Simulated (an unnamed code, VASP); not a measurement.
AlN: VASP beside the unnamed code

```
CELL_PARAMETERS angstrom
-3.27586 0.00000 0.00000
0.00000 0.00000 -4.10069
0.00000 -5.67395 0.00000
ATOMIC_POSITIONS crystal
Al 0.50000 0.25000 0.16667
Al 0.00000 0.25000 0.66667
Al 0.00000 0.75000 0.33333
Al 0.50000 0.75000 0.83333
N 0.50000 0.75000 0.16667
N 0.00000 0.75000 0.66667
N 0.00000 0.25000 0.33333
N 0.50000 0.25000 0.83333
```

Alike in both runs: task single point; functional LDA; k mesh 8 × 6 × 4; occupations gaussian, width 0.05 eV; no spin polarisation.

|  | VASP | unnamed code |
| --- | --- | --- |
| version | VASP 6.6.1 | unnamed code |
| potentials or method | VASP PAW LDA potentials, release 64 (Al, N), cutoff 520 eV | scalar-relativistic, plane waves, PAW |
| valence electrons in the cell | 32 | 32 |

```csv
,VASP,unnamed code,unnamed code less VASP
gap on the k mesh at the Fermi level (eV),3.63,3.62,-0.009
least direct gap on the mesh (eV),3.63,3.62,-0.009
pressure (GPa),0.6,0.0,-0.66
"traceless stress, the component that is largest in VASP (GPa)",-0.15,0.00,+0.151
```

LDA's correlation is that of Perdew and Zunger in VASP and of Perdew and Wang (1992) in the unnamed code.

Time and hardware:

|  | VASP | unnamed code |
| --- | --- | --- |
| wall time | not given | 11 s |
| run on | 1 core | 2 threads |
| processor | Intel Xeon 6975P-C | Arm Neoverse N1 |
| launch command | `mpirun -np 1 vasp_std > vasp.out` | `dft run input.yaml --threads 2 --pin off --max-ram 4096MiB --backend cpu --events-out ev --progress --plain --runs-dir out` |

Each run was timed once on a host shared with other jobs, which can slow it. A run may also have computed things that aren't shown. The unnamed code was a development build.
